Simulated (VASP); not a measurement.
# ZrSe2 in VASP: further runs

Runs on ZrSe2. Level: PBE+D3(BJ). Tasks: single point.

Everything below comes from runs of VASP 6.6.1. Logs are shortened: lines on timing, memory, paths and dates and some standing lists are left out, and cuts for length are marked.

## (1) The cell of the first run

The cell holds a slab with vacuum, 3 atoms: a = 3.764 Å, b = 3.764 Å, c = 32.000 Å, α = 90.00°, β = 90.00°, γ = 120.00°.

## (2) Single point, PBE+D3(BJ)

The input, INCAR:

```
SYSTEM = ZrSe2
PREC     = Accurate       ! precision mode
ENCUT    = 400            ! plane-wave cutoff, eV
EDIFF    = 1E-6           ! SCF threshold, eV
ISMEAR   = 0              ! smearing method
SIGMA    = 0.02           ! smearing width, eV
LREAL    = .False.        ! projectors in reciprocal space
LASPH    = .True.         ! aspherical terms in the spheres
NELM     = 120            ! most SCF steps
ALGO     = Normal         ! electronic algorithm
ISIF     = 2              ! what is computed and relaxed
LWAVE    = .False.        ! write WAVECAR
LCHARG   = .True.         ! write CHGCAR
LDIPOL   = .True.       
IDIPOL   = 3            
DIPOL    = 0.5 0.5 0.500
GGA      = PE             ! functional
IVDW     = 12             ! dispersion correction
LELF     = .True.         ! ELF
LVHAR    = .True.       
LVACPOTAV= .True.       
NBANDS   = 19             ! bands
GGA_COMPAT= .False.      
NELMDL   = -8
```

The input, KPOINTS:

```
regular mesh
0
Gamma
  12 12 1
  0 0 0
```

The input, POSCAR:

```
ZrSe2
1.0
    3.7638265067      0.0000000000      0.0000000000
   -1.8819132533      3.2595693702      0.0000000000
    0.0000000000      0.0000000000     32.0000000000
Zr Se
1 2
Direct
    0.0000000000      0.0000000000      0.5000000000
    0.3333333333      0.6666666667      0.5496077545
    0.6666666667      0.3333333333      0.4503922455
```

Potentials or basis: VASP PAW PBE potentials, release 64 (Zr_sv, Se).

Started as:

```
> cat potpaw_PBE.64/Zr_sv/POTCAR potpaw_PBE.64/Se/POTCAR > POTCAR
> mpirun -np 1 vasp_std > vasp.out
```

OUTCAR:

```text
SYSTEM = ZrSe2
   PREC = Accurate
   ENCUT = 400
   EDIFF = 1E-6
   ISMEAR = 0
   LREAL = .False.
   LASPH = .True.
   NELM = 120
   ISIF = 2
   GGA = PE
   IVDW = 12
   NELMDL = -8
 IVDW          = 12

 ion  position               nearest neighbor table
   1  0.000  0.000  0.500-   2 2.69   3 2.69   2 2.69   3 2.69   3 2.69   2 2.69
   2  0.333  0.667  0.550-   1 2.69   1 2.69   1 2.69
   3  0.667  0.333  0.450-   1 2.69   1 2.69   1 2.69

  LATTYP: Found a hexagonal cell.
 ALAT       =     3.7638265067
 C/A-ratio  =     8.5019859292

  Lattice vectors:

 A1 = (   3.7638265067,   0.0000000000,   0.0000000000)
 A2 = (  -1.8819132533,   3.2595693702,   0.0000000000)
 A3 = (   0.0000000000,   0.0000000000,  32.0000000000)

Analysis of symmetry for initial positions (statically):
=====================================================================
 Subroutine PRICEL returns:
 Original cell was already a primitive cell.

 Routine SETGRP: Setting up the symmetry group for a
 hexagonal supercell.

 Subroutine GETGRP returns: Found 12 space group operations
 (whereof 12 operations were pure point group operations)
 out of a pool of 24 trial point group operations.

The static configuration has the point symmetry D_3d.

Analysis of symmetry for dynamics (positions and initial velocities):
=====================================================================
 Subroutine PRICEL returns:
 Original cell was already a primitive cell.

 Routine SETGRP: Setting up the symmetry group for a
 hexagonal supercell.

 Subroutine GETGRP returns: Found 12 space group operations
 (whereof 12 operations were pure point group operations)
 out of a pool of 24 trial point group operations.

The dynamic configuration has the point symmetry D_3d.

 Subroutine INISYM returns: Found 12 space group operations
 (whereof 12 operations are pure point group operations),
 and found     1 'primitive' translations

----------------------------------------------------------------------------------------

                                     Primitive cell

  volume of cell :     392.5905

  direct lattice vectors                    reciprocal lattice vectors
     3.763826507  0.000000000  0.000000000     0.265687060  0.153394496  0.000000000
    -1.881913253  3.259569370  0.000000000     0.000000000  0.306788992  0.000000000
     0.000000000  0.000000000 32.000000000     0.000000000  0.000000000  0.031250000

  length of vectors
     3.763826507  3.763826507 32.000000000     0.306788992  0.306788992  0.031250000

  position of ions in fractional coordinates (direct lattice)
     0.000000000  0.000000000  0.500000000
     0.333333333  0.666666667  0.549607755
     0.666666667  0.333333333  0.450392245

  ion indices of the primitive-cell ions
   primitive index   ion index
                 1           1
                 2           2
                 3           3

----------------------------------------------------------------------------------------

 KPOINTS: regular mesh

Automatic generation of k-mesh.
 Grid dimensions read from file:
 generate k-points for:   12   12    1

 Generating k-lattice:

  Cartesian coordinates                     Fractional coordinates (reciprocal lattice)
     0.022140588  0.012782875  0.000000000     0.083333333  0.000000000  0.000000000
     0.000000000  0.025565749  0.000000000     0.000000000  0.083333333  0.000000000
     0.000000000  0.000000000  0.031250000     0.000000000  0.000000000  1.000000000

  Length of vectors
     0.025565749  0.025565749  0.031250000

  Shift w.r.t. Gamma in fractional coordinates (k-lattice)
     0.000000000  0.000000000  0.000000000

 Subroutine IBZKPT returns following result:
 ===========================================

 Found     19 irreducible k-points:

 Following reciprocal coordinates:
            Coordinates               Weight
  0.000000  0.000000  0.000000      1.000000
  0.083333 -0.000000  0.000000      6.000000
  0.166667 -0.000000  0.000000      6.000000
  0.250000  0.000000  0.000000      6.000000
  0.333333 -0.000000  0.000000      6.000000
  0.416667  0.000000  0.000000      6.000000
[... 11 lines left out ...]
  0.333333  0.250000  0.000000     12.000000
  0.333333  0.333333  0.000000      2.000000
   k-points           NKPTS =     19   k-points in BZ     NKDIM =     19   number of bands    NBANDS=     19
   number of dos      NEDOS =    301   number of ions     NIONS =      3
   total plane-waves  NPLWV = 164640
   dimension x,y,z NGX =    28 NGY =   28 NGZ =  210
   dimension x,y,z NGXF=    56 NGYF=   56 NGZF=  420
   ions per type =               1   2
   NGX,Y,Z   is equivalent  to a cutoff of  12.37, 12.37, 10.91 a.u.
   NGXF,Y,Z  is equivalent  to a cutoff of  24.73, 24.73, 21.82 a.u.
 SYSTEM =  ZrSe2
   PREC   = accura    normal or accurate (medium, high low for compatibility)
   ISTART =      0    job   : 0-new  1-cont  2-samecut
   ICHARG =      2    charge: 1-file 2-atom 10-const
   ISPIN  =      1    spin polarized calculation?
   LNONCOLLINEAR =      F non collinear calculations
   LSORBIT =      F    spin-orbit coupling
   LASPH  =      T    aspherical Exc in radial PAW
   ENCUT  =  400.0 eV  29.40 Ry    5.42 a.u.   6.14  6.14 52.18*2*pi/ulx,y,z
   NELM   =    120;   NELMIN=  2; NELMDL= -8     # of ELM steps
   EDIFF  = 0.1E-05   stopping-criterion for ELM
   LREAL  =      F    real-space projection
   EDIFFG = 0.1E-04   stopping-criterion for IOM
   NSW    =      0    number of steps for IOM
   IBRION =     -1    ionic relax: 0-MD 1-quasi-New 2-CG
   NFREE  =      0    steps in history (QN), initial steepest desc. (CG)
   ISIF   =      2    stress and relaxation
   ISYM   =      2    0-nonsym 1-usesym 2-fastsym
   POTIM  = 0.5000    time-step for ionic-motion
   TEBEG  =    0.0;   TEEND  =   0.0 temperature during run
   PSTRESS=    0.0 pullay stress
   NELECT =      24.0000    total number of electrons
   NUPDOWN=      -1.0000    fix difference up-down
   EMIN   =  10.00;   EMAX   =-10.00  energy-range for DOS
   EFERMI =   0.00;   METHOD = LEGACY
   ISMEAR =     0;   SIGMA  =   0.02  broadening in eV -4-tet -1-fermi 0-gaus
   EFERMI_NEDOS =   21; number of points for ismear=-14 and -15
   IALGO  =     38    algorithm
   IMIX   =      4    mixing-type and parameters
     AMIX     =   0.40;   BMIX     =  1.00
     AMIX_MAG =   1.60;   BMIX_MAG =  1.00
  volume/ion in A,a.u.               =     130.86       883.11
  Fermi-wavevector in a.u.,A,eV,Ry     =   0.644909  1.218702  5.658772  0.415908
  Thomas-Fermi vector in A             =   1.712392
   LORBIT       =      0    0 simple, 1 ext, 2 COOP (PROOUT), +10 PAW based schemes
   GGA     = PE    functional components
   LHFCALC =     F    Hartree Fock is set to
   AEXX    =    0.0000 exact exchange contribution
   IVDW    =    12    specifies the selected vdW correction
   LEPSILON=     F    determine dielectric tensor
   LRPA    =     F    only Hartree local field effects (RPA)
 non-spin polarized calculation
 Gauss-broadening in eV      SIGMA  =   0.02
  energy-cutoff  :      400.00
  volume of cell :      392.59
 maximum number of plane-waves:      7178
 NGX is ok and might be reduce to    28
   NGX = 13   NGY = 13   NGZ =105

 number of electron      23.9999998 magnetization

 dipolmoment           0.000000      0.000000     -0.000000 electrons x Angstroem

 Free energy of the ion-electron system (eV)
  ---------------------------------------------------
  ext. energy  EPLUGINS =         0.00000000
  ---------------------------------------------------
  free energy    TOTEN  =       -19.58713493 eV

  energy without entropy =      -19.58713493  energy(sigma->0) =      -19.58713493

 E-fermi :  -3.3630     XC(G=0):  -2.1863

 val. band max:       -3.6227452009   @ k =   0.0000   0.0000   0.0000
 cond. band min:      -3.2071449443   @ k =   0.5000   0.0000   0.0000
 fundamental gap:      0.4156002566
 Fermi energy:        -3.3630019771

 k-point     1 :       0.0000    0.0000    0.0000
  band No.  band energies     occupation
      1     -53.0626      2.00000
      2     -31.1092      2.00000
      3     -30.9956      2.00000
      4     -30.9956      2.00000
      5     -16.6359      2.00000
      6     -15.7457      2.00000
[... 11 lines left out ...]
     18       0.8792      0.00000
     19       1.5651      0.00000

 k-point     2 :       0.0833   -0.0000    0.0000
  band No.  band energies     occupation
      1     -53.0618      2.00000
      2     -31.1061      2.00000
      3     -31.0090      2.00000
      4     -30.9985      2.00000
      5     -16.5733      2.00000
      6     -15.7426      2.00000
[... 11 lines left out ...]
     18       1.1390      0.00000
     19       1.6906      0.00000

 k-point     3 :       0.1667   -0.0000    0.0000
  band No.  band energies     occupation
      1     -53.0593      2.00000
      2     -31.0976      2.00000
      3     -31.0452      2.00000
      4     -31.0063      2.00000
      5     -16.3984      2.00000
      6     -15.7329      2.00000
[... 11 lines left out ...]
     18       1.6895      0.00000
     19       2.0293      0.00000

 k-point     4 :       0.2500    0.0000    0.0000
  band No.  band energies     occupation
      1     -53.0560      2.00000
      2     -31.0962      2.00000
      3     -31.0839      2.00000
      4     -31.0170      2.00000
      5     -16.1533      2.00000
      6     -15.7117      2.00000
[... 297 lines left out ...]
     18       3.4823      0.00000
     19       3.5072      0.00000

 k-point    18 :       0.3333    0.2500    0.0000
  band No.  band energies     occupation
      1     -53.0481      2.00000
      2     -31.1543      2.00000
      3     -31.0972      2.00000
      4     -31.0579      2.00000
      5     -15.6310      2.00000
      6     -15.5276      2.00000
[... 11 lines left out ...]
     18       3.5233      0.00000
     19       3.6523      0.00000

 k-point    19 :       0.3333    0.3333    0.0000
  band No.  band energies     occupation
      1     -53.0476      2.00000
      2     -31.1296      2.00000
      3     -31.1296      2.00000
      4     -31.0565      2.00000
      5     -15.5584      2.00000
      6     -15.5584      2.00000
[... 11 lines left out ...]
     18       3.6610      0.00000
     19       4.2528      0.00000

------------------------ aborting loop because EDIFF is reached ----------------------------------------

 Edisp (eV)   -0.81548

 E8    (eV) :    -0.3914

  FORCE on cell =-STRESS in cart. coord.  units (eV):
  Direction    XX          YY          ZZ          XY          YZ          ZX
  --------------------------------------------------------------------------------------
  -------------------------------------------------------------------------------------
  Total      -0.10053    -0.10053     0.08786    -0.00000     0.00000     0.00000
  in kB      -0.41028    -0.41028     0.35856    -0.00000     0.00000     0.00000
  external pressure =       -0.15 kB  Pullay stress =        0.00 kB

 VOLUME and BASIS-vectors are now :
 -----------------------------------------------------------------------------
  energy-cutoff  :      400.00
  volume of cell :      392.59
      direct lattice vectors                 reciprocal lattice vectors
     3.763826507  0.000000000  0.000000000     0.265687060  0.153394496  0.000000000
    -1.881913253  3.259569370  0.000000000     0.000000000  0.306788992  0.000000000
     0.000000000  0.000000000 32.000000000     0.000000000  0.000000000  0.031250000

 POSITION                                       TOTAL-FORCE (eV/Angst)
 -----------------------------------------------------------------------------------
      0.00000      0.00000     16.00000        -0.000000      0.000000      0.000000
     -0.00000      2.17305     17.58745         0.000000      0.000000      0.041436
      1.88191      1.08652     14.41255        -0.000000      0.000000     -0.041436
 -----------------------------------------------------------------------------------
    total drift:                                0.000000     -0.000000      0.000000

  FREE ENERGIE OF THE ION-ELECTRON SYSTEM (eV)
  ---------------------------------------------------
  free  energy   TOTEN  =       -20.4026112461 eV

  energy  without entropy=      -20.4026112461  energy(sigma->0) =      -20.40261125

 vacuum level on the upper side and lower side of the slab         1.922         1.922
```

Run time: 4 min. Hardware: 1 thread of Intel Xeon 8481C, shared host; peak memory 0.42 GiB.

Results:

```
Free energy                : -20.4026 eV
Largest force              : 0.041 eV/Å
Band gap on the k mesh     : 0.42 eV (least direct gap 1.11 eV)
Dispersion energy per atom : -0.272 eV
```

Forces on the atoms (eV/Å):
```
Zr   0.000  0.000  0.000
Se   0.000  0.000  0.041
Se   0.000  0.000 -0.041
```

Levels at points of the mesh, in eV from the valence-band top:
| k point | band 9 | band 10 | band 11 | band 12 | band 13 | band 14 | band 15 | band 16 |
| --- | --- | --- | --- | --- | --- | --- | --- | --- |
| (0.00, 0.00, 0.00) | -2.52 | -1.21 | 0.00 | 0.00 | 1.11 | 1.11 | 1.66 | 4.50 |
| (0.50, 0.00, 0.00) | -2.62 | -2.48 | -1.55 | -1.06 | 0.42 | 2.64 | 3.02 | 4.78 |

Caveat: semilocal functionals underestimate gaps, and a narrow one can read as zero.

## (3) Single point, PBE+D3(BJ)

This run uses another cell than the first one.

The input, INCAR:

```
SYSTEM = ZrSe2
ALGO = Normal
DIPOL = 0.5 0.5 0.500
EDIFF = 1E-6
ENCUT = 400
GGA = PE
GGA_COMPAT = .FALSE.
IDIPOL = 3
ISIF = 2
ISMEAR = 0
IVDW = 12
LASPH = .TRUE.
LCHARG = .FALSE.
LDIPOL = .TRUE.
LREAL = .FALSE.
LWAVE = .FALSE.
NBANDS = 19
NELM = 120
NELMDL = -8
PREC = Accurate
SIGMA = 0.02
```

The input, KPOINTS:

```
k-points
0
G
  12 12 1
  0 0 0
```

The input, POSCAR:

```
ZrSe2
1.0
    3.7546338431      0.0000000000      0.0000000000
   -1.8773169215      3.2516082901      0.0000000000
    0.0000000000      0.0000000000     32.0000000000
Zr Se
1 2
Direct
    0.0000000000      0.0000000000      0.5000000000
    0.3333333333      0.6666666667      0.5498063443
    0.6666666667      0.3333333333      0.4501936557
```

Potentials or basis: VASP PAW PBE potentials, release 64 (Zr_sv, Se).

Started as:

```
> cat potpaw_PBE.64/Zr_sv/POTCAR potpaw_PBE.64/Se/POTCAR > POTCAR
> mpirun -np 1 vasp_std > vasp.out
```

OUTCAR:

```text
SYSTEM = ZrSe2
   EDIFF = 1E-6
   ENCUT = 400
   GGA = PE
   ISIF = 2
   ISMEAR = 0
   IVDW = 12
   LASPH = .TRUE.
   LREAL = .FALSE.
   NELM = 120
   NELMDL = -8
   PREC = Accurate
 IVDW          = 12

 ion  position               nearest neighbor table
   1  0.000  0.000  0.500-   2 2.69   3 2.69   3 2.69   2 2.69   3 2.69   2 2.69
   2  0.333  0.667  0.550-   1 2.69   1 2.69   1 2.69
   3  0.667  0.333  0.450-   1 2.69   1 2.69   1 2.69

  LATTYP: Found a hexagonal cell.
 ALAT       =     3.7546338431
 C/A-ratio  =     8.5228017797

  Lattice vectors:

 A1 = (   3.7546338431,   0.0000000000,   0.0000000000)
 A2 = (  -1.8773169215,   3.2516082901,   0.0000000000)
 A3 = (   0.0000000000,   0.0000000000,  32.0000000000)

Analysis of symmetry for initial positions (statically):
=====================================================================
 Subroutine PRICEL returns:
 Original cell was already a primitive cell.

 Routine SETGRP: Setting up the symmetry group for a
 hexagonal supercell.

 Subroutine GETGRP returns: Found 12 space group operations
[... 165 lines left out ...]
 val. band max:       -3.5891674900   @ k =   0.0000   0.0000   0.0000
 cond. band min:      -3.2104035822   @ k =   0.5000  -0.0000   0.0000
 fundamental gap:      0.3787639078
 Fermi energy:        -3.3383949762

 k-point     1 :       0.0000    0.0000    0.0000
  band No.  band energies     occupation
      1     -53.0353      2.00000
      2     -31.0830      2.00000
      3     -30.9679      2.00000
      4     -30.9679      2.00000
      5     -16.6283      2.00000
      6     -15.7434      2.00000
[... 395 lines left out ...]
      6     -15.5421      2.00000
[... 11 lines left out ...]
     18       3.6626      0.00000
     19       4.2770      0.00000

------------------------ aborting loop because EDIFF is reached ----------------------------------------

 vacuum level on the upper side and lower side of the slab       (xc-potential included)        -0.007        -0.007

 Edisp (eV)   -0.81863

 E8    (eV) :    -0.3929

  FORCE on cell =-STRESS in cart. coord.  units (eV):
  Direction    XX          YY          ZZ          XY          YZ          ZX
  --------------------------------------------------------------------------------------
  -------------------------------------------------------------------------------------
  Total       0.01158     0.01158     0.01529     0.00000    -0.00000     0.00000
  in kB       0.04751     0.04751     0.06269     0.00000    -0.00000     0.00000
  external pressure =        0.05 kB  Pullay stress =        0.00 kB

 VOLUME and BASIS-vectors are now :
 -----------------------------------------------------------------------------
  energy-cutoff  :      400.00
  volume of cell :      390.68
      direct lattice vectors                 reciprocal lattice vectors
     3.754633843  0.000000000  0.000000000     0.266337556  0.153770059  0.000000000
    -1.877316922  3.251608290  0.000000000     0.000000000  0.307540119  0.000000000
     0.000000000  0.000000000 32.000000000     0.000000000  0.000000000  0.031250000

 POSITION                                       TOTAL-FORCE (eV/Angst)
 -----------------------------------------------------------------------------------
      0.00000      0.00000     16.00000         0.000000      0.000000     -0.000000
     -0.00000      2.16774     17.59380        -0.000000      0.000000      0.018641
      1.87732      1.08387     14.40620         0.000000     -0.000000     -0.018641
 -----------------------------------------------------------------------------------
    total drift:                                0.000000     -0.000000      0.000000

  FREE ENERGIE OF THE ION-ELECTRON SYSTEM (eV)
  ---------------------------------------------------
  free  energy   TOTEN  =       -20.4029996322 eV

  energy  without entropy=      -20.4029996322  energy(sigma->0) =      -20.40299963

 vacuum level on the upper side and lower side of the slab         1.923         1.923
```

stdout:

```text
POSCAR found type information on POSCAR ZrSe
 POSCAR found :  2 types and       3 ions
 scaLAPACK will be used
 LDA part: xc-table for (Slater+PW92), standard interpolation
 POSCAR, INCAR and KPOINTS ok, starting setup
 FFT: planning ... GRIDC
 FFT: planning ... GRID_SOFT
 FFT: planning ... GRID
 WAVECAR not read
 entering main loop
```

Run time: 2.8 min. Hardware: 1 thread of Intel Xeon 8481C, shared host; peak memory 0.39 GiB.

What came out:

| Item | Value |
| --- | --- |
| Free energy | -20.4030 eV |
| Largest force | 0.019 eV/Å |
| Band gap on the k mesh | 0.38 eV (least direct gap 1.10 eV) |
| Dispersion energy per atom | -0.273 eV |

Forces on the atoms (eV/Å):
```
Zr   0.000  0.000  0.000
Se   0.000  0.000  0.019
Se   0.000  0.000 -0.019
```

Caveat: semilocal functionals underestimate gaps, and a narrow one can read as zero.

(Part 1 of 2 ends here.)
